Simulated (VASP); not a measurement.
A run of VASP 6.6.1:

Contents of POSCAR:

```
CdS
1.0
    4.1646012805      0.0000000000      0.0000000000
   -2.0823006403      3.6066505056      0.0000000000
    0.0000000000      0.0000000000      6.7660104844
Cd S
2 2
Direct
    0.3333333333      0.6666666667     -0.0009631161
    0.6666666667      0.3333333333      0.4990368839
    0.3333333333      0.6666666667      0.3759631161
    0.6666666667      0.3333333333      0.8759631161
```

Contents of INCAR.step1:

```
PREC = Accurate
ENCUT = 520
EDIFF = 1E-5
ISMEAR = 0
SIGMA = 0.01
LREAL = False
LASPH = True
NELM = 80
ALGO = Normal
ISIF = 2
LWAVE = True
NBANDS = 26
GGA = PE
KPAR = 4
```

The input INCAR.step2:

```
PREC = Accurate
ENCUT = 520
EDIFF = 1E-6
ISMEAR = 0
SIGMA = 0.01
LREAL = False
LASPH = True
NELM = 80
ALGO = Normal
ISIF = 2
LWAVE = False
LCHARG = True
GGA = PE
LHFCALC = True
AEXX = 0.25
PRECFOCK = Normal
LVHAR = True
NBANDS = 26
ISTART = 1
KPAR = 4
```

The input KPOINTS:

```
Automatic mesh
0
Gamma
  6 6 4
```

Potentials or basis: VASP PAW PBE potentials, release 64 (Cd, S).

Launch:

```bash
$ cat potpaw_PBE.64/Cd/POTCAR potpaw_PBE.64/S/POTCAR > POTCAR
$ cp INCAR.step1 INCAR
$ mpirun -np 4 vasp_std > vasp.out
$ cp INCAR.step2 INCAR
$ mpirun -np 4 vasp_std > vasp.out
```

Hardware: 4 MPI ranks on Intel(R) Xeon(R) 6975P-C (Granite Rapids), with other jobs on the host.

How long does it take, and how much memory?

It took 29 min on 4 MPI ranks on Intel(R) Xeon(R) 6975P-C (Granite Rapids) (shared host), peak memory 0.3 GiB a rank. Counts: k points 21.
